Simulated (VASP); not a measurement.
# IrO2 (P4_2/mnm) in VASP: settings compared

The runs below take IrO2 through relaxation of shape and atoms at fixed volume, single point, with r2SCAN, revPBE.

Program: VASP 6.6.1. These are calculated values, not measurements. Logs are shortened: lines on timing, memory, paths and dates and some standing lists are left out, and cuts for length are marked.

## 1. The cell of the first run

Symmetry: P4_2/mnm, No. 136, tetragonal system. The conventional cell has a = 4.442 Å, b = 4.442 Å, c = 3.130 Å, α = 90.00°, β = 90.00°, γ = 90.00°. Ir (site symmetry mmm) has 6 O at 1.94 to 1.97 Å within 2.6 Å. O (site symmetry m2m) has 3 Ir at 1.94 to 1.97 Å and 1 O at 2.41 Å within 2.6 Å.

## 2. Relaxation of shape and atoms at fixed volume, r2SCAN (10.29 Å³/atom)

Input file POSCAR:

```
IrO2
1.0
    4.4419789486      0.0000000000      0.0000000000
    0.0000000000      4.4419789486      0.0000000000
    0.0000000000      0.0000000000      3.1295454902
Ir O
2 4
Direct
    0.0000000000      0.0000000000      0.0000000000
    0.5000000000      0.5000000000      0.5000000000
    0.3085676832      0.3085676832      0.0000000000
    0.1914323168      0.8085676832      0.5000000000
    0.6914323168      0.6914323168      0.0000000000
    0.8085676832      0.1914323168      0.5000000000
```

Input file INCAR.step1:

```
SYSTEM = IrO2
  ALGO = Normal
  EDIFF = 1E-5
  EDIFFG = -0.005
  ENCUT = 660
  GGA = PE
  GGA_COMPAT = .False.
  IBRION = 2
  ISIF = 3
  ISMEAR = 0
  KPAR = 4
  LASPH = .True.
  LCHARG = .False.
  LREAL = .False.
  LWAVE = .True.
  NELM = 120
  NELMIN = 4
  NSW = 100
  PREC = Accurate
  SIGMA = 0.1
```

Input file INCAR.step2:

```
SYSTEM = IrO2
  ALGO = Normal
  EDIFF = 1E-7
  EDIFFG = -0.01
  ENCUT = 660
  GGA_COMPAT = .False.
  IBRION = 2
  ISIF = 4
  ISMEAR = 0
  ISTART = 1
  KPAR = 4
  LASPH = .True.
  LCHARG = .False.
  LMIXTAU = .True.
  LREAL = .False.
  LWAVE = .False.
  METAGGA = R2SCAN
  NELM = 120
  NELMIN = 4
  NSW = 50
  PREC = Accurate
  SIGMA = 0.1
```

Input file KPOINTS:

```
k-points
0
Gamma
  8 8 12
  0 0 0
```

Potentials or basis: VASP PAW PBE potentials, release 64 (Ir, O).

Launch:

```console
$ cat potpaw_PBE.64/Ir/POTCAR potpaw_PBE.64/O/POTCAR > POTCAR
$ cp INCAR.step1 INCAR
$ mpirun -np 4 vasp_std > vasp.out
$ cp INCAR.step2 INCAR
$ mpirun -np 4 vasp_std > vasp.out
```

OUTCAR:

```text
SYSTEM = IrO2
   EDIFF = 1E-7
   EDIFFG = -0.01
   ENCUT = 660
   IBRION = 2
   ISIF = 4
   ISMEAR = 0
   ISTART = 1
   LASPH = .True.
   LREAL = .False.
   METAGGA = R2SCAN
   NELM = 120
   NELMIN = 4
   NSW = 50
   PREC = Accurate

 ion  position               nearest neighbor table
   1  0.000  0.000  0.000-   3 1.94   5 1.94   4 1.97   6 1.97   4 1.97   6 1.97
   2  0.500  0.500  0.500-   4 1.94   6 1.94   5 1.97   3 1.97   3 1.97   5 1.97
   3  0.309  0.309  0.000-   1 1.94   2 1.97   2 1.97
   4  0.191  0.809  0.500-   2 1.94   1 1.97   1 1.97
   5  0.691  0.691  0.000-   1 1.94   2 1.97   2 1.97
   6  0.809  0.191  0.500-   2 1.94   1 1.97   1 1.97

  LATTYP: Found a simple tetragonal cell.
 ALAT       =     4.4419789486
 C/A-ratio  =     0.7045385686

  Lattice vectors:

 A1 = (   4.4419789486,   0.0000000000,   0.0000000000)
 A2 = (   0.0000000000,   4.4419789486,   0.0000000000)
 A3 = (   0.0000000000,   0.0000000000,   3.1295454902)

Analysis of symmetry for initial positions (statically):
=====================================================================
 Subroutine PRICEL returns:
 Original cell was already a primitive cell.

 Routine SETGRP: Setting up the symmetry group for a
 simple tetragonal supercell.

 Subroutine GETGRP returns: Found 16 space group operations
 (whereof  8 operations were pure point group operations)
 out of a pool of 16 trial point group operations.

The static configuration has the point symmetry D_2h.
 The point group associated with its full space group is D_4h.

Analysis of symmetry for dynamics (positions and initial velocities):
=====================================================================
 Subroutine PRICEL returns:
 Original cell was already a primitive cell.

 Routine SETGRP: Setting up the symmetry group for a
 simple tetragonal supercell.

 Subroutine GETGRP returns: Found 16 space group operations
 (whereof  8 operations were pure point group operations)
 out of a pool of 16 trial point group operations.

The dynamic configuration has the point symmetry D_2h.
 The point group associated with its full space group is D_4h.

 Subroutine INISYM returns: Found 16 space group operations
 (whereof  8 operations are pure point group operations),
 and found     1 'primitive' translations

----------------------------------------------------------------------------------------

[... 103 lines left out ...]
   NSW    =     50    number of steps for IOM
   IBRION =      2    ionic relax: 0-MD 1-quasi-New 2-CG
   NFREE  =      1    steps in history (QN), initial steepest desc. (CG)
   ISIF   =      4    stress and relaxation
   ISYM   =      2    0-nonsym 1-usesym 2-fastsym
   POTIM  = 0.5000    time-step for ionic-motion
   TEBEG  =    0.0;   TEEND  =   0.0 temperature during run
   PSTRESS=    0.0 pullay stress
   NELECT =      42.0000    total number of electrons
   NUPDOWN=      -1.0000    fix difference up-down
   EMIN   =  10.00;   EMAX   =-10.00  energy-range for DOS
   EFERMI =   0.00;   METHOD = LEGACY
   ISMEAR =     0;   SIGMA  =   0.10  broadening in eV -4-tet -1-fermi 0-gaus
   EFERMI_NEDOS =   21; number of points for ismear=-14 and -15
   IALGO  =     38    algorithm
   IMIX   =      4    mixing-type and parameters
     AMIX     =   0.40;   BMIX     =  1.00
     AMIX_MAG =   1.60;   BMIX_MAG =  1.00
  volume/ion in A,a.u.               =      10.29        69.45
  Fermi-wavevector in a.u.,A,eV,Ry     =   1.439726  2.720688 28.202304  2.072811
  Thomas-Fermi vector in A             =   2.558549
   LORBIT       =      0    0 simple, 1 ext, 2 COOP (PROOUT), +10 PAW based schemes
   METAGGA = R2SCAN    functional components
   LHFCALC =     F    Hartree Fock is set to
   AEXX    =    0.0000 exact exchange contribution
   IVDW    =     0    specifies the selected vdW correction
   LEPSILON=     F    determine dielectric tensor
   LRPA    =     F    only Hartree local field effects (RPA)
 conjugate gradient relaxation of ions
 non-spin polarized calculation
 Gauss-broadening in eV      SIGMA  =   0.10
  energy-cutoff  :      660.00
  volume of cell :       61.75
 maximum number of plane-waves:      2401
 NGX is ok and might be reduce to    40

--------------------------------------- Ionic step        1  -------------------------------------------

 number of electron      41.9999997 magnetization

 Free energy of the ion-electron system (eV)
  ---------------------------------------------------
  ext. energy  EPLUGINS =         0.00000000
  ---------------------------------------------------
  free energy    TOTEN  =      -134.01448991 eV

  energy without entropy =     -134.00306176  energy(sigma->0) =     -134.00877583

------------------------ aborting loop because EDIFF is reached ----------------------------------------

  FORCE on cell =-STRESS in cart. coord.  units (eV):
  Direction    XX          YY          ZZ          XY          YZ          ZX
  --------------------------------------------------------------------------------------
  -------------------------------------------------------------------------------------
  Total        5.0146396      5.0146396      6.9720748     -0.0000000      0.0000000      0.0000000
  in kB      130.1116103    130.1116103    180.8999131     -0.0000000      0.0000000      0.0000000
  external PRESSURE =     147.0410446 kB  Pullay stress =       0.0000000 kB
[... 107 lines left out ...]
--------------------------------------- Ionic step        4  -------------------------------------------

 number of electron      41.9999995 magnetization

 Free energy of the ion-electron system (eV)
  ---------------------------------------------------
  ext. energy  EPLUGINS =         0.00000000
  ---------------------------------------------------
  free energy    TOTEN  =      -134.02153707 eV

  energy without entropy =     -134.01006232  energy(sigma->0) =     -134.01579969

 E-fermi :   6.3880     XC(G=0): -13.1133

 val. band max:        6.3774649966   @ k =   0.3750   0.3750   0.1667
 cond. band min:       6.4008173182   @ k =   0.2500   0.0000   0.3333
 fundamental gap:      0.0233523216
 Fermi energy:         6.3880236709

 k-point     1 :       0.0000    0.0000    0.0000
  band No.  band energies     occupation
      1     -16.2803      2.00000
      2     -15.0584      2.00000
      3     -13.8352      2.00000
      4     -13.8352      2.00000
      5      -4.0219      2.00000
      6      -3.8392      2.00000
[... 661 lines left out ...]
     24      10.1973      0.00000
     25      10.6208      0.00000

 [... further k-points ...]
[... 5 lines left out ...]
  --------------------------------------------------------------------------------------
  -------------------------------------------------------------------------------------
  Total        5.3537786      5.3537786      5.3494704     -0.0000000      0.0000000      0.0000000
  in kB      138.9110291    138.9110291    138.7992484     -0.0000000      0.0000000      0.0000000
  external PRESSURE =     138.8737689 kB  Pullay stress =       0.0000000 kB
[... 21 lines left out ...]
  FREE ENERGIE OF THE ION-ELECTRON SYSTEM (eV)
  ---------------------------------------------------
  free  energy   TOTEN  =      -134.0215370702 eV

  energy  without entropy=     -134.0100623190  energy(sigma->0) =     -134.01579969

 reached required accuracy - stopping structural energy minimisation
```

OUTCAR.step1:

```text
SYSTEM = IrO2
   EDIFF = 1E-5
   EDIFFG = -0.005
   ENCUT = 660
   GGA = PE
   IBRION = 2
   ISIF = 3
   ISMEAR = 0
   LASPH = .True.
   LREAL = .False.
[... 1107 lines left out ...]
  -------------------------------------------------------------------------------------
  Total       -0.0111144     -0.0111144     -0.0278751     -0.0000000      0.0000000      0.0000000
  in kB       -0.2710839     -0.2710839     -0.6798840     -0.0000000      0.0000000      0.0000000
  external PRESSURE =      -0.4073506 kB  Pullay stress =       0.0000000 kB
[... 21 lines left out ...]
  FREE ENERGIE OF THE ION-ELECTRON SYSTEM (eV)
  ---------------------------------------------------
  free  energy   TOTEN  =       -42.2798842722 eV

  energy  without entropy=      -42.2666466724  energy(sigma->0) =      -42.27326547

 reached required accuracy - stopping structural energy minimisation
```

OSZICAR.step1:

```text
N       E                     dE             d eps       ncg     rms          rms(c)
DAV:   1     0.555301779009E+03    0.55530E+03   -0.24853E+04  5250   0.204E+03
DAV:   2     0.219871655807E+02   -0.53331E+03   -0.52237E+03  5341   0.523E+02
DAV:   3    -0.471224724441E+02   -0.69110E+02   -0.67260E+02  7969   0.183E+02
[... 76 lines left out ...]
       N       E                     dE             d eps       ncg     rms          rms(c)
DAV:   1    -0.422798864373E+02    0.18889E-05   -0.80454E-04  5254   0.230E-01    0.157E-02
DAV:   2    -0.422798848879E+02    0.15493E-05   -0.13876E-05  2686   0.358E-02    0.126E-02
DAV:   3    -0.422798843577E+02    0.53024E-06   -0.35896E-06  2650   0.227E-02    0.413E-03
DAV:   4    -0.422798842722E+02    0.85492E-07   -0.13697E-06  2658   0.110E-02
  11 F= -.42279884E+02 E0= -.42273265E+02  d E =-.144236E-03
```

Run time: 11 min. Hardware: 4 MPI ranks of Intel Xeon Platinum 8488C (Sapphire Rapids), shared host; peak memory 0.36 GiB.

Results:

```yaml
Free_energy: -134.0215 eV
Energy_gained_by_relaxing: 1.2 meV/atom
Ionic_steps: 4
Pressure_after_relaxing: 13.9 GPa
Band_gap_on_the_k_mesh: zero (bands 21 and 22 overlap by 1.46 eV)
```

Forces on the atoms (eV/Å):
```
Ir   0.000  0.000  0.000
Ir   0.000  0.000  0.000
O    0.002  0.002  0.000
O   -0.002  0.002  0.000
O   -0.002 -0.002  0.000
O    0.002 -0.002  0.000
```

The path:
| step | energy change (eV) | largest force (eV/Å) | pressure (GPa) | volume (Å³) |
| --- | --- | --- | --- | --- |
| 1 | 0.0000 | 0.0697 | 14.70 | 61.75 |
| 2 | 0.0011 | 0.3830 | 13.57 | 61.75 |
| 3 | -0.0051 | 0.1457 | 14.13 | 61.75 |
| 4 | -0.0070 | 0.0025 | 13.89 | 61.75 |

Final structure:
```xyz
6
Lattice="4.4248 0.0000 0.0000 0.0000 4.4248 0.0000 0.0000 0.0000 3.1539" Properties=species:S:1:pos:R:3 pbc="T T T"
Ir    0.0000    0.0000    3.1539
Ir    2.2124    2.2124    1.5770
O     1.3682    1.3682    0.0000
O     0.8441    3.5806    1.5770
O     3.0565    3.0565    3.1539
O     3.5806    0.8441    1.5770
```

Levels at points of the mesh, in eV from the Fermi level:
| k point | band 18 | band 19 | band 20 | band 21 | band 22 | band 23 | band 24 | band 25 |
| --- | --- | --- | --- | --- | --- | --- | --- | --- |
| (0.00, 0.00, 0.00) | -2.61 | -2.61 | -2.45 | -2.29 | 1.20 | 1.35 | 4.76 | 4.76 |
| (0.50, 0.00, 0.00) | -1.72 | -1.37 | -1.37 | -0.32 | -0.32 | 4.12 | 4.12 | 4.23 |
| (0.50, 0.50, 0.00) | -2.64 | -2.56 | -2.56 | 0.20 | 0.20 | 3.10 | 3.10 | 4.74 |
| (0.00, 0.00, 0.50) | -2.22 | -0.70 | -0.70 | 0.28 | 0.28 | 2.67 | 2.67 | 3.35 |
| (0.50, 0.00, 0.50) | -2.93 | -2.08 | -2.08 | 0.59 | 0.59 | 1.54 | 1.54 | 5.18 |
| (0.50, 0.50, 0.50) | -2.12 | -1.30 | -1.30 | -0.53 | -0.53 | 2.62 | 2.62 | 3.81 |

Caveat: the PAW data sets were made with another functional, which shifts forces and pressure a little; spin-orbit coupling is left out, which moves the levels of the heavy elements.

## 3. Relaxation of shape and atoms at fixed volume, r2SCAN (9.97 Å³/atom)

This run uses another cell than the first one, of 9.97 Å³/atom.

Input file POSCAR:

```
IrO2
1.0
    4.3851420792      0.0000000000      0.0000000000
    0.0000000000      4.3851420792      0.0000000000
    0.0000000000      0.0000000000      3.1118814359
Ir O
2 4
Direct
    0.0000000000      0.0000000000      0.0000000000
    0.5000000000      0.5000000000      0.5000000000
    0.3089688865      0.3089688865      0.0000000000
    0.1910311135      0.8089688865      0.5000000000
    0.6910311135      0.6910311135      0.0000000000
    0.8089688865      0.1910311135      0.5000000000
```

Input file INCAR.step1:

```
SYSTEM = IrO2
ALGO     = Normal         ! electronic algorithm
EDIFF    = 1E-5           ! SCF threshold, eV
EDIFFG   = -0.005         ! ionic threshold
ENCUT    = 660            ! plane-wave cutoff, eV
GGA      = PE             ! functional
GGA_COMPAT= .False.      
IBRION   = 2              ! ionic algorithm
ISIF     = 3              ! what is computed and relaxed
ISMEAR   = 0              ! smearing method
KPAR     = 4            
LASPH    = .True.         ! aspherical terms in the spheres
LCHARG   = .False.        ! write CHGCAR
LREAL    = .False.        ! projectors in reciprocal space
LWAVE    = .True.         ! write WAVECAR
NELM     = 120            ! most SCF steps
NELMIN   = 4            
NSW      = 100            ! ionic steps
PREC     = Accurate       ! precision mode
SIGMA    = 0.1            ! smearing width, eV
```

Input file INCAR.step2:

```
SYSTEM = IrO2
ALGO     = Normal         ! electronic algorithm
EDIFF    = 1E-7           ! SCF threshold, eV
EDIFFG   = -0.01          ! ionic threshold
ENCUT    = 660            ! plane-wave cutoff, eV
GGA_COMPAT= .False.      
IBRION   = 2              ! ionic algorithm
ISIF     = 4              ! what is computed and relaxed
ISMEAR   = 0              ! smearing method
ISTART   = 1            
KPAR     = 4            
LASPH    = .True.         ! aspherical terms in the spheres
LCHARG   = .False.        ! write CHGCAR
LMIXTAU  = .True.       
LREAL    = .False.        ! projectors in reciprocal space
LWAVE    = .False.        ! write WAVECAR
METAGGA  = R2SCAN         ! meta-GGA
NELM     = 120            ! most SCF steps
NELMIN   = 4            
NSW      = 50             ! ionic steps
PREC     = Accurate       ! precision mode
SIGMA    = 0.1            ! smearing width, eV
```

KPOINTS is that of step 2.

Potentials or basis: VASP PAW PBE potentials, release 64 (Ir, O).

Launch:

```console
$ cat potpaw_PBE.64/Ir/POTCAR potpaw_PBE.64/O/POTCAR > POTCAR
$ cp INCAR.step1 INCAR
$ mpirun -np 4 vasp_std > vasp.out
$ cp INCAR.step2 INCAR
$ mpirun -np 4 vasp_std > vasp.out
```

Wall time 26 min (4 MPI ranks of Oxide Virtual Turin-like, shared host); peak memory 0.33 GiB.

The run converged. Its results:

```yaml
Free_energy: -133.7808 eV
Energy_gained_by_relaxing: 1.4 meV/atom
Ionic_steps: 5
Pressure_after_relaxing: 25.7 GPa
Band_gap_on_the_k_mesh: zero (bands 21 and 22 overlap by 1.54 eV)
```

Step by step:
| step | energy change (eV) | largest force (eV/Å) | pressure (GPa) | volume (Å³) |
| --- | --- | --- | --- | --- |
| 1 | 0.0000 | 0.0700 | 26.67 | 59.84 |
| 2 | 0.0033 | 0.4913 | 25.38 | 59.84 |
| 3 | -0.0058 | 0.1794 | 26.07 | 59.84 |
| 4 | -0.0085 | 0.0103 | 25.71 | 59.84 |
| 5 | -0.0085 | 0.0016 | 25.73 | 59.84 |

Final structure:
```
Ir O
1.0
     4.36659    0.00000    0.00000
     0.00000    4.36659    0.00000
     0.00000    0.00000    3.13839
Ir O
2 4
Direct
  0.00000 0.00000 0.00000
  0.50000 0.50000 0.50000
  0.30978 0.30978 0.00000
  0.19022 0.80978 0.50000
  0.69022 0.69022 0.00000
  0.80978 0.19022 0.50000
```

Levels at points of the mesh, in eV from the Fermi level:
```
           k point  band 17  band 18  band 19  band 20  band 21  band 22  band 23  band 24  band 25
(0.00, 0.00, 0.00)    -2.81    -2.73    -2.73    -2.50    -2.33     1.37     1.42     4.96     4.96
(0.50, 0.00, 0.00)    -1.75    -1.75    -1.42    -1.42    -0.34    -0.34     4.28     4.28     4.47
(0.50, 0.50, 0.00)    -2.71    -2.71    -2.67    -2.67     0.19     0.19     3.33     3.33     4.94
(0.00, 0.00, 0.50)    -2.36    -2.36    -0.70    -0.70     0.31     0.31     2.74     2.74     3.55
(0.50, 0.00, 0.50)    -3.05    -3.05    -2.19    -2.19     0.63     0.63     1.66     1.66     5.38
(0.50, 0.50, 0.50)    -2.25    -2.25    -1.35    -1.35    -0.55    -0.55     2.69     2.69     4.00
```

Caveat: the PAW data sets were made with another functional, which shifts forces and pressure a little; spin-orbit coupling is left out, which moves the levels of the heavy elements.

## 4. Relaxation of shape and atoms at fixed volume, r2SCAN (10.93 Å³/atom)

This run uses another cell than the first one, of 10.93 Å³/atom.

Input file POSCAR:

```
IrO2
1.0
    4.5317400807      0.0000000000      0.0000000000
    0.0000000000      4.5317400807      0.0000000000
    0.0000000000      0.0000000000      3.1927856697
Ir O
2 4
Direct
    0.0000000000      0.0000000000      0.0000000000
    0.5000000000      0.5000000000      0.5000000000
    0.3085676832      0.3085676832      0.0000000000
    0.1914323168      0.8085676832      0.5000000000
    0.6914323168      0.6914323168      0.0000000000
    0.8085676832      0.1914323168      0.5000000000
```

Input file INCAR.step1:

```
SYSTEM = IrO2
  ALGO = Normal
  EDIFF = 1E-5
  EDIFFG = -0.005
  ENCUT = 660
  GGA = PE
  GGA_COMPAT = .FALSE.
  IBRION = 2
  ISIF = 3
  ISMEAR = 0
  KPAR = 4
  LASPH = .TRUE.
  LCHARG = .FALSE.
  LREAL = .FALSE.
  LWAVE = .TRUE.
  NELM = 120
  NELMIN = 4
  NSW = 100
  PREC = Accurate
  SIGMA = 0.1
```

Input file INCAR.step2:

```
SYSTEM = IrO2
  ALGO = Normal
  EDIFF = 1E-7
  EDIFFG = -0.01
  ENCUT = 660
  GGA_COMPAT = .FALSE.
  IBRION = 2
  ISIF = 4
  ISMEAR = 0
  ISTART = 1
  KPAR = 4
  LASPH = .TRUE.
  LCHARG = .FALSE.
  LMIXTAU = .TRUE.
  LREAL = .FALSE.
  LWAVE = .FALSE.
  METAGGA = R2SCAN
  NELM = 120
  NELMIN = 4
  NSW = 50
  PREC = Accurate
  SIGMA = 0.1
```

Input file KPOINTS:

```
k-points
0
G
  8 8 12
  0 0 0
```

Launch:

```console
$ cat potpaw_PBE.64/Ir/POTCAR potpaw_PBE.64/O/POTCAR > POTCAR
$ cp INCAR.step1 INCAR
$ mpirun -np 4 vasp_std > vasp.out
$ cp INCAR.step2 INCAR
$ mpirun -np 4 vasp_std > vasp.out
```

Run time: 19 min. Hardware: 4 MPI ranks of Oxide Virtual Turin-like, shared host; peak memory 0.35 GiB.

It converged, with:

* Free energy: -134.1309 eV
* Energy gained by relaxing: 0.1 meV/atom
* Ionic steps: 4
* Pressure after relaxing: -4.7 GPa
* Largest force after relaxing: 0.005 eV/Å
* Band gap on the k mesh: zero (bands 21 and 22 overlap by 1.32 eV)

Forces on the atoms (eV/Å):
```
Ir   0.000  0.000  0.000
Ir   0.000  0.000  0.000
O   -0.003 -0.003  0.000
O    0.003 -0.003  0.000
O    0.003  0.003  0.000
O   -0.003  0.003  0.000
```

Step by step:
```tsv
step	energy change (eV)	largest force (eV/Å)	pressure (GPa)	volume (Å³)
1	0.0000	0.0321	-4.90	65.57
2	-0.0001	0.0790	-4.59	65.57
3	-0.0005	0.0255	-4.74	65.57
4	-0.0005	0.0045	-4.71	65.57
```

Final structure:
```yaml
crystal:
  lattice:
    - [4.53620, 0.00000, 0.00000]
    - [0.00000, 4.53620, 0.00000]
    - [0.00000, 0.00000, 3.18652]
  atoms:
    - { symbol: Ir, position: [0.00000, 0.00000, 0.00000] }
    - { symbol: Ir, position: [0.50000, 0.50000, 0.50000] }
    - { symbol: O, position: [0.30854, 0.30854, 0.00000] }
    - { symbol: O, position: [0.19146, 0.80854, 0.50000] }
    - { symbol: O, position: [0.69146, 0.69146, 0.00000] }
    - { symbol: O, position: [0.80854, 0.19146, 0.50000] }
```

Levels at points of the mesh, in eV from the Fermi level:
```
           k point  band 18  band 19  band 20  band 21  band 22  band 23  band 24  band 25
(0.00, 0.00, 0.00)    -2.41    -2.36    -2.29    -2.18     0.90     1.21     4.41     4.41
(0.50, 0.00, 0.00)    -1.66    -1.30    -1.30    -0.29    -0.29     3.80     3.80     3.87
(0.50, 0.50, 0.00)    -2.50    -2.37    -2.37     0.20     0.20     2.67     2.67     4.40
(0.00, 0.00, 0.50)    -1.98    -0.70    -0.70     0.25     0.25     2.52     2.52     2.98
(0.50, 0.00, 0.50)    -2.72    -1.89    -1.89     0.53     0.53     1.32     1.32     4.80
(0.50, 0.50, 0.50)    -1.91    -1.20    -1.20    -0.49    -0.49     2.48     2.48     3.45
```

Caveat: the PAW data sets were made with another functional, which shifts forces and pressure a little; spin-orbit coupling is left out, which moves the levels of the heavy elements.

(Continued in part 2 of 2.)

The gap in the log of VASP goes by the Fermi energy; the results here count the filled bands.